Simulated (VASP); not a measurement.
Input of a VASP 6.6.1 run:

Contents of INCAR:

```
PREC = Accurate
ENCUT = 520
EDIFF = 1E-6
ISMEAR = 0
SIGMA = 0.1
LREAL = Auto
LASPH = True
NELM = 100
ALGO = Normal
ISIF = 2
LWAVE = False
LCHARG = False
GGA = PS
NBANDS = 122
LUSENCCL = False
```

File KPOINTS:

```
Automatic mesh
0
Gamma
  2 10 6
```

The input POSCAR:

```
Nb2P5
1.0
   16.6964839254      0.0000000000      0.0000000000
    0.0000000000      3.3059282475      0.0000000000
    0.0000000000      0.0000000000      7.8650631954
Nb P
8 20
Direct
    0.7738389416      0.2500000000      0.3272076521
    0.2261610584      0.7500000000      0.6727923479
    0.7261610584      0.7500000000      0.8272076521
    0.2738389416      0.2500000000      0.1727923479
    0.5954093235      0.2500000000      0.3355278595
    0.4045906765      0.7500000000      0.6644721405
    0.9045906765      0.7500000000      0.8355278595
    0.0954093235      0.2500000000      0.1644721405
    0.6855091782      0.7500000000      0.1505172624
    0.3144908218      0.2500000000      0.8494827376
    0.8144908218      0.2500000000      0.6505172624
    0.1855091782      0.7500000000      0.3494827376
    0.8155323535      0.2500000000      0.0068991021
    0.1844676465      0.7500000000      0.9931008979
    0.6844676465      0.7500000000      0.5068991021
    0.3155323535      0.2500000000      0.4931008979
    0.0406917131      0.2500000000      0.4602474145
    0.9593082869      0.7500000000      0.5397525855
    0.4593082869      0.7500000000      0.9602474145
    0.5406917131      0.2500000000      0.0397525855
    0.3840791363      0.7500000000      0.1846562863
    0.6159208637      0.2500000000      0.8153437137
    0.1159208637      0.2500000000      0.6846562863
    0.8840791363      0.7500000000      0.3153437137
    0.9786889288      0.7500000000      0.1190973565
    0.0213110712      0.2500000000      0.8809026435
    0.5213110712      0.2500000000      0.6190973565
    0.4786889288      0.7500000000      0.3809026435
```

Potentials or basis: VASP PAW PBE potentials, release 64 (Nb_sv, P).

Launch:

```console
$ cat potpaw_PBE.64/Nb_sv/POTCAR potpaw_PBE.64/P/POTCAR > POTCAR
$ mpirun -np 1 vasp_std > vasp.out
```

Question: What does it give for the pressure?

Answer: -0.1 GPa.

Question: Estimate the band gap on the k mesh.

Answer: Zero (bands 102 and 103 overlap by 0.62 eV).

Question: Estimate the largest force.

Answer: 0.020 eV/Å.

Forces in eV/Å, atoms in the order of the input:
```
Nb  -0.012  0.000 -0.005
Nb   0.012  0.000  0.005
Nb   0.012  0.000 -0.005
Nb  -0.012  0.000  0.005
Nb   0.010  0.000  0.001
Nb  -0.010  0.000 -0.001
Nb  -0.010  0.000  0.001
Nb   0.010  0.000 -0.001
P    0.007  0.000  0.008
P   -0.007  0.000 -0.008
P   -0.007  0.000  0.008
P    0.007  0.000 -0.008
P   -0.002  0.000 -0.007
P    0.002  0.000  0.007
P    0.002  0.000 -0.007
P   -0.002  0.000  0.007
P   -0.013  0.000  0.015
P    0.013  0.000 -0.015
P    0.013  0.000  0.015
P   -0.013  0.000 -0.015
P    0.009  0.000 -0.007
P   -0.009  0.000  0.007
P   -0.009  0.000 -0.007
P    0.009  0.000  0.007
P   -0.007  0.000  0.012
P    0.007  0.000 -0.012
P    0.007  0.000  0.012
P   -0.007  0.000 -0.012
```

Caveat: the PAW data sets were made with another functional, which shifts forces and pressure a little.

Time and hardware: the PBEsol single point behind this (28 atoms in its input) needed 15 min (wall time) on one NVIDIA H100 GPU, with one MPI rank of AMD EPYC 7R13 (Zen 3). The host and GPU were shared, so the time is rough.
